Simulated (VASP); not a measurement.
# MgO (P6_3mc) in VASP: a series of runs

MgO is run at these levels: HSE06; tasks: single point.

Everything below comes from runs of VASP 6.6.1. Logs are shortened: lines on timing, memory, paths and dates and some standing lists are left out, and cuts for length are marked.

### 1 The cell of the first run

The structure is hexagonal, space group P6_3mc (No. 186). Conventional cell: a = 3.288 Å, b = 3.288 Å, c = 5.034 Å, α = 90.00°, β = 90.00°, γ = 120.00°. Mg (site symmetry 3m) has 4 O at 1.97 to 1.99 Å within 2.6 Å. Within 2.6 Å of O (site symmetry 3m) lie 4 Mg at 1.97 to 1.99 Å.

### 2 Single point, HSE06

POSCAR reads:

```
MgO
1.0
    3.2882172281      0.0000000000      0.0000000000
   -1.6441086140      2.8476796527      0.0000000000
    0.0000000000      0.0000000000      5.0343662748
Mg O
2 2
Direct
    0.3333333333      0.6666666667     -0.0098385227
    0.6666666667      0.3333333333      0.4901614773
    0.3333333333      0.6666666667      0.3848385227
    0.6666666667      0.3333333333      0.8848385227
```

INCAR.step1 reads:

```
PREC = Accurate
ENCUT = 520
EDIFF = 1E-5
ISMEAR = 0
SIGMA = 0.01
LREAL = False
LASPH = True
NELM = 80
ALGO = Normal
ISIF = 2
LWAVE = True
GGA = PE
NBANDS = 16
```

INCAR.step2 reads:

```
PREC = Accurate
ENCUT = 520
EDIFF = 1E-6
ISMEAR = 0
SIGMA = 0.01
LREAL = False
LASPH = True
NELM = 80
ALGO = Normal
ISIF = 2
LWAVE = False
LCHARG = True
GGA = PE
LHFCALC = True
HFSCREEN = 0.2079
PRECFOCK = Normal
LELF = True
LVHAR = True
ISTART = 1
NBANDS = 16
```

KPOINTS reads:

```
Automatic mesh
0
Gamma
  6 6 4
```

Potentials or basis: VASP PAW PBE potentials, release 64 (Mg, O).

On the command line:

```sh
cat potpaw_PBE.64/Mg/POTCAR potpaw_PBE.64/O/POTCAR > POTCAR
cp INCAR.step1 INCAR
mpirun -np 1 vasp_std > vasp.out
cp INCAR.step2 INCAR
mpirun -np 1 vasp_std > vasp.out
```

OUTCAR:

```text
PREC = Accurate
   ENCUT = 520
   EDIFF = 1E-6
   ISMEAR = 0
   LREAL = False
   LASPH = True
   NELM = 80
   ISIF = 2
   GGA = PE
   LHFCALC = True
   HFSCREEN = 0.2079
   PRECFOCK = Normal
   ISTART = 1

 ion  position               nearest neighbor table
   1  0.333  0.667  0.990-   4 1.97   4 1.97   4 1.97   3 1.99   2 3.15   2 3.15   2 3.15   2 3.15
                             2 3.15   2 3.15
   2  0.667  0.333  0.490-   3 1.97   3 1.97   3 1.97   4 1.99   1 3.15   1 3.15   1 3.15   1 3.15
                             1 3.15   1 3.15
   3  0.333  0.667  0.385-   2 1.97   2 1.97   2 1.97   1 1.99
   4  0.667  0.333  0.885-   1 1.97   1 1.97   1 1.97   2 1.99

  LATTYP: Found a hexagonal cell.
 ALAT       =     3.2882172281
 C/A-ratio  =     1.5310321446

  Lattice vectors:

 A1 = (   3.2882172281,   0.0000000000,   0.0000000000)
 A2 = (  -1.6441086140,   2.8476796527,   0.0000000000)
 A3 = (   0.0000000000,   0.0000000000,   5.0343662748)

Analysis of symmetry for initial positions (statically):
=====================================================================
 Subroutine PRICEL returns:
 Original cell was already a primitive cell.

 Routine SETGRP: Setting up the symmetry group for a
 hexagonal supercell.

 Subroutine GETGRP returns: Found 12 space group operations
 (whereof  6 operations were pure point group operations)
 out of a pool of 24 trial point group operations.

The static configuration has the point symmetry C_3v.
 The point group associated with its full space group is C_6v.

Analysis of symmetry for dynamics (positions and initial velocities):
=====================================================================
 Subroutine PRICEL returns:
 Original cell was already a primitive cell.

 Routine SETGRP: Setting up the symmetry group for a
 hexagonal supercell.

 Subroutine GETGRP returns: Found 12 space group operations
 (whereof  6 operations were pure point group operations)
 out of a pool of 24 trial point group operations.

The dynamic configuration has the point symmetry C_3v.
 The point group associated with its full space group is C_6v.

 Subroutine INISYM returns: Found 12 space group operations
 (whereof  6 operations are pure point group operations),
 and found     1 'primitive' translations

----------------------------------------------------------------------------------------

                                     Primitive cell

  volume of cell :      47.1407

  direct lattice vectors                    reciprocal lattice vectors
     3.288217228  0.000000000  0.000000000     0.304116161  0.175581547  0.000000000
    -1.644108614  2.847679653  0.000000000     0.000000000  0.351163095  0.000000000
     0.000000000  0.000000000  5.034366275     0.000000000  0.000000000  0.198634733

  length of vectors
     3.288217228  3.288217228  5.034366275     0.351163095  0.351163095  0.198634733

  position of ions in fractional coordinates (direct lattice)
     0.333333333  0.666666667  0.990161477
     0.666666667  0.333333333  0.490161477
     0.333333333  0.666666667  0.384838523
     0.666666667  0.333333333  0.884838523

  ion indices of the primitive-cell ions
   primitive index   ion index
                 1           1
                 2           2
                 3           3
                 4           4

----------------------------------------------------------------------------------------

 KPOINTS: Automatic mesh

Automatic generation of k-mesh.
 Grid dimensions read from file:
 generate k-points for:    6    6    4

 Generating k-lattice:

  Cartesian coordinates                     Fractional coordinates (reciprocal lattice)
     0.050686027  0.029263591  0.000000000     0.166666667 -0.000000000  0.000000000
     0.000000000  0.058527182  0.000000000     0.000000000  0.166666667  0.000000000
     0.000000000  0.000000000  0.049658683     0.000000000  0.000000000  0.250000000

  Length of vectors
     0.058527182  0.058527182  0.049658683

  Shift w.r.t. Gamma in fractional coordinates (k-lattice)
     0.000000000  0.000000000  0.000000000

 Subroutine IBZKPT returns following result:
 ===========================================

 Found     21 irreducible k-points:

 Following reciprocal coordinates:
            Coordinates               Weight
  0.000000  0.000000  0.000000      1.000000
  0.166667  0.000000  0.000000      6.000000
  0.333333 -0.000000  0.000000      6.000000
  0.500000  0.000000  0.000000      3.000000
  0.166667  0.166667  0.000000      6.000000
  0.333333  0.166667  0.000000     12.000000
[... 13 lines left out ...]
  0.333333  0.166667  0.500000     12.000000
  0.333333  0.333333  0.500000      2.000000
   k-points           NKPTS =     21   k-points in BZ     NKDIM =    144   number of bands    NBANDS=     16
   number of dos      NEDOS =    301   number of ions     NIONS =      4
   total plane-waves  NPLWV =  23040
   dimension x,y,z NGX =    24 NGY =   24 NGZ =   40
   dimension x,y,z NGXF=    48 NGYF=   48 NGZF=   80
   ions per type =               2   2
   NGX,Y,Z   is equivalent  to a cutoff of  12.13, 12.13, 13.21 a.u.
   NGXF,Y,Z  is equivalent  to a cutoff of  24.27, 24.27, 26.42 a.u.
 SYSTEM =  unknown system
   PREC   = accura    normal or accurate (medium, high low for compatibility)
   ISTART =      1    job   : 0-new  1-cont  2-samecut
   ICHARG =      0    charge: 1-file 2-atom 10-const
   ISPIN  =      1    spin polarized calculation?
   LNONCOLLINEAR =      F non collinear calculations
   LSORBIT =      F    spin-orbit coupling
   LASPH  =      T    aspherical Exc in radial PAW
   ENCUT  =  520.0 eV  38.22 Ry    6.18 a.u.   6.11  6.11  9.36*2*pi/ulx,y,z
   NELM   =     80;   NELMIN=  2; NELMDL=  0     # of ELM steps
   EDIFF  = 0.1E-05   stopping-criterion for ELM
   LREAL  =      F    real-space projection
   EDIFFG = 0.1E-04   stopping-criterion for IOM
   NSW    =      0    number of steps for IOM
   IBRION =     -1    ionic relax: 0-MD 1-quasi-New 2-CG
   NFREE  =      0    steps in history (QN), initial steepest desc. (CG)
   ISIF   =      2    stress and relaxation
   ISYM   =      3    0-nonsym 1-usesym 2-fastsym
   POTIM  = 0.5000    time-step for ionic-motion
   TEBEG  =    0.0;   TEEND  =   0.0 temperature during run
   PSTRESS=    0.0 pullay stress
   NELECT =      16.0000    total number of electrons
   NUPDOWN=      -1.0000    fix difference up-down
   EMIN   =  10.00;   EMAX   =-10.00  energy-range for DOS
   EFERMI =   0.00;   METHOD = LEGACY
   ISMEAR =     0;   SIGMA  =   0.01  broadening in eV -4-tet -1-fermi 0-gaus
   EFERMI_NEDOS =   21; number of points for ismear=-14 and -15
   IALGO  =     38    algorithm
   IMIX   =      1    mixing-type and parameters
     AMIX     =   0.40;   BMIX     =  1.00
     AMIX_MAG =   1.60;   BMIX_MAG =  1.00
  volume/ion in A,a.u.               =      11.79        79.53
  Fermi-wavevector in a.u.,A,eV,Ry     =   1.141956  2.157984 17.742859  1.304063
  Thomas-Fermi vector in A             =   2.278655
   LORBIT       =      0    0 simple, 1 ext, 2 COOP (PROOUT), +10 PAW based schemes
   GGA     = PE    functional components
   LHFCALC =     T    Hartree Fock is set to
   PRECFOCK=normal    Normal, Fast or Accurate (Low or Medium for compatibility)
   ENCUT4O =  -1.0   cutoff for four orbital integrals eV
   NKREDX  =     1    reduce k-point grid by
   NKREDY  =     1    reduce k-point grid by
   NKREDZ  =     1    reduce k-point grid by
   AEXX    =    0.2500 exact exchange contribution
   HFSCREEN=    0.2079 screening length (either q_TF or 0.3 A-1)
   HFSCREENC=   0.2079 screening length for correlation (either q_TF or 0.3 A-1)
   ENCUTFOCK=  -1.0 apply spherical cutoff to Coloumb kernel
   IVDW    =     0    specifies the selected vdW correction
   LEPSILON=     F    determine dielectric tensor
   LRPA    =     F    only Hartree local field effects (RPA)
 non-spin polarized calculation
 Gauss-broadening in eV      SIGMA  =   0.01
  energy-cutoff  :      520.00
  volume of cell :       47.14
 maximum number of plane-waves:      1284
  NGX = 20; NGY = 20; NGZ = 30

 number of electron      16.0000010 magnetization

 Free energy of the ion-electron system (eV)
  ---------------------------------------------------
  ext. energy  EPLUGINS =         0.00000000
  ---------------------------------------------------
  free energy    TOTEN  =       -28.02984770 eV

  energy without entropy =      -28.02984770  energy(sigma->0) =      -28.02984770

 E-fermi :  -0.0862     XC(G=0):  -8.0355

 val. band max:       -0.1275935313   @ k =   0.0000   0.0000   0.0000
 cond. band min:       5.0019281909   @ k =   0.0000   0.0000   0.0000
 fundamental gap:      5.1295217222
 Fermi energy:        -0.0862480866

 k-point     1 :       0.0000    0.0000    0.0000
  band No.  band energies     occupation
      1     -17.8403      2.00000
      2     -17.0138      2.00000
      3      -3.5875      2.00000
      4      -0.8712      2.00000
      5      -0.8712      2.00000
      6      -0.5204      2.00000
[... 8 lines left out ...]
     15      18.5321      0.00000
     16      18.5321      0.00000

 k-point     2 :       0.1667    0.0000    0.0000
  band No.  band energies     occupation
      1     -17.6981      2.00000
      2     -16.9654      2.00000
      3      -3.3026      2.00000
      4      -1.5657      2.00000
      5      -1.1953      2.00000
      6      -1.0456      2.00000
[... 8 lines left out ...]
     15      17.5855      0.00000
     16      17.8492      0.00000

 k-point     3 :       0.3333   -0.0000    0.0000
  band No.  band energies     occupation
      1     -17.3722      2.00000
      2     -16.8955      2.00000
      3      -2.8422      2.00000
      4      -2.5602      2.00000
      5      -2.0586      2.00000
      6      -1.3240      2.00000
[... 8 lines left out ...]
     15      16.4515      0.00000
     16      17.7758      0.00000
[... 305 lines left out ...]
 k-point    20 :       0.3333    0.1667    0.5000
  band No.  band energies     occupation
      1     -17.0250      2.00000
      2     -17.0250      2.00000
      3      -3.1620      2.00000
      4      -3.1620      2.00000
      5      -1.6336      2.00000
      6      -1.6336      2.00000
[... 8 lines left out ...]
     15      17.3360      0.00000
     16      17.3360      0.00000

 k-point    21 :       0.3333    0.3333    0.5000
  band No.  band energies     occupation
      1     -16.9713      2.00000
      2     -16.9713      2.00000
      3      -2.8588      2.00000
      4      -2.8588      2.00000
      5      -2.3244      2.00000
      6      -2.3244      2.00000
[... 8 lines left out ...]
     15      17.7315      0.00000
     16      17.7315      0.00000

------------------------ aborting loop because EDIFF is reached ----------------------------------------

  FORCE on cell =-STRESS in cart. coord.  units (eV):
  Direction    XX          YY          ZZ          XY          YZ          ZX
  --------------------------------------------------------------------------------------
  -------------------------------------------------------------------------------------
  Total       -0.0408379     -0.0408379      0.0075340     -0.0000000     -0.0000000      0.0000000
  in kB       -1.3879631     -1.3879631      0.2560572     -0.0000000     -0.0000000      0.0000000
  external PRESSURE =      -0.8399564 kB  Pullay stress =       0.0000000 kB

 VOLUME and BASIS-vectors are now :
 -----------------------------------------------------------------------------
  energy-cutoff  :      520.00
  volume of cell :       47.14
      direct lattice vectors                 reciprocal lattice vectors
     3.288217228  0.000000000  0.000000000     0.304116161  0.175581547  0.000000000
    -1.644108614  2.847679653  0.000000000     0.000000000  0.351163095  0.000000000
     0.000000000  0.000000000  5.034366275     0.000000000  0.000000000  0.198634733

 POSITION                                       TOTAL-FORCE (eV/Angst)
 -----------------------------------------------------------------------------------
     -0.00000      1.89845      4.98484        -0.000000     -0.000000      0.003717
      1.64411      0.94923      2.46765         0.000000      0.000000      0.003717
     -0.00000      1.89845      1.93742         0.000000      0.000000     -0.003717
      1.64411      0.94923      4.45460        -0.000000      0.000000     -0.003717
 -----------------------------------------------------------------------------------
    total drift:                               -0.000000     -0.000000      0.001398

  FREE ENERGIE OF THE ION-ELECTRON SYSTEM (eV)
  ---------------------------------------------------
  free  energy   TOTEN  =       -28.0298476999 eV

  energy  without entropy=      -28.0298476999  energy(sigma->0) =      -28.02984770
```

It took 20 min on 1 thread of Intel Xeon Platinum 8488C (Sapphire Rapids), shared host; peak memory 0.28 GiB.

Results:

| Property | Result |
| --- | --- |
| Free energy | -28.0298 eV |
| Pressure | -0.1 GPa |
| Largest force | 0.004 eV/Å |
| Band gap on the k mesh | 5.13 eV |

Forces on the atoms (eV/Å):
```
Mg   0.000  0.000  0.004
Mg   0.000  0.000  0.004
O    0.000  0.000 -0.004
O    0.000  0.000 -0.004
```

Levels at points of the mesh, in eV from the valence-band top:
| k point | band 4 | band 5 | band 6 | band 7 | band 8 | band 9 | band 10 | band 11 | band 12 | band 13 |
| --- | --- | --- | --- | --- | --- | --- | --- | --- | --- | --- |
| (0.00, 0.00, 0.00) | -0.74 | -0.74 | -0.39 | -0.39 | 0.00 | 5.13 | 10.36 | 12.27 | 16.19 | 16.19 |
| (0.50, 0.00, 0.00) | -2.32 | -1.83 | -1.32 | -0.84 | -0.51 | 9.60 | 9.81 | 11.10 | 12.72 | 15.01 |
| (0.00, 0.00, 0.50) | -2.08 | -0.57 | -0.57 | -0.57 | -0.57 | 7.70 | 7.70 | 15.12 | 15.12 | 16.69 |
| (0.50, 0.00, 0.50) | -3.28 | -0.94 | -0.94 | -0.75 | -0.75 | 9.12 | 9.12 | 12.85 | 12.85 | 15.65 |

Caveat: the structure was generated, so it needn't be the stable form of MgO; the PAW data sets were made with another functional, which shifts forces and pressure a little.

### 3 Single point, HSE06 (uniaxial z strain +1.0%)

POSCAR reads:

```
MgO
1.0
    3.2882172281      0.0000000000      0.0000000000
   -1.6441086140      2.8476796527      0.0000000000
    0.0000000000      0.0000000000      5.0847099375
Mg O
2 2
Direct
    0.3333333333      0.6666666667     -0.0083251743
    0.6666666667      0.3333333333      0.4916748257
    0.3333333333      0.6666666667      0.3833251743
    0.6666666667      0.3333333333      0.8833251743
```

INCAR.step1 reads:

```
PREC = Accurate
ENCUT = 520
EDIFF = 1E-5
ISMEAR = 0
SIGMA = 0.01
LREAL = F
LASPH = T
NELM = 80
ALGO = Normal
ISIF = 2
LWAVE = T
NBANDS = 16
GGA = PE
```

INCAR.step2 reads:

```
PREC = Accurate
ENCUT = 520
EDIFF = 1E-7
ISMEAR = 0
SIGMA = 0.01
LREAL = F
LASPH = T
NELM = 80
ALGO = Normal
ISIF = 2
LWAVE = F
LCHARG = T
GGA = PE
LHFCALC = T
HFSCREEN = 0.2079
PRECFOCK = Normal
LELF = T
LVHAR = T
NBANDS = 16
ISTART = 1
```

KPOINTS is that of step 2.

Potentials or basis: VASP PAW PBE potentials, release 64 (Mg, O).

On the command line:

```sh
cat potpaw_PBE.64/Mg/POTCAR potpaw_PBE.64/O/POTCAR > POTCAR
cp INCAR.step1 INCAR
mpirun -np 1 vasp_std > vasp.out
cp INCAR.step2 INCAR
mpirun -np 1 vasp_std > vasp.out
```

Run time: 36 min. Hardware: 1 thread of Intel Xeon Platinum 8488C (Sapphire Rapids), shared host; peak memory 0.28 GiB.

The run converged. Its results:

```
Free energy            : -28.0285 eV
Pressure               : -1.2 GPa
Band gap on the k mesh : 5.11 eV
```

Stress tensor (GPa, compression positive):
```
-1.10  0.00  0.00
 0.00 -1.10  0.00
 0.00  0.00 -1.27
```

Levels at points of the mesh, in eV from the valence-band top:
```csv
k point,band 6,band 7,band 8,band 9,band 10,band 11
"(0.00, 0.00, 0.00)",-0.34,-0.34,0.00,5.11,10.31,12.16
"(0.50, 0.00, 0.00)",-1.24,-0.81,-0.47,9.62,9.76,11.06
"(0.00, 0.00, 0.50)",-0.50,-0.50,-0.50,7.66,7.66,15.00
"(0.50, 0.00, 0.50)",-0.87,-0.73,-0.73,9.10,9.10,12.80
```

Caveat: the cell differs from its parent crystal (uniaxial z strain +1.0%); the structure was generated, so it needn't be the stable form of MgO; the PAW data sets were made with another functional, which shifts forces and pressure a little.
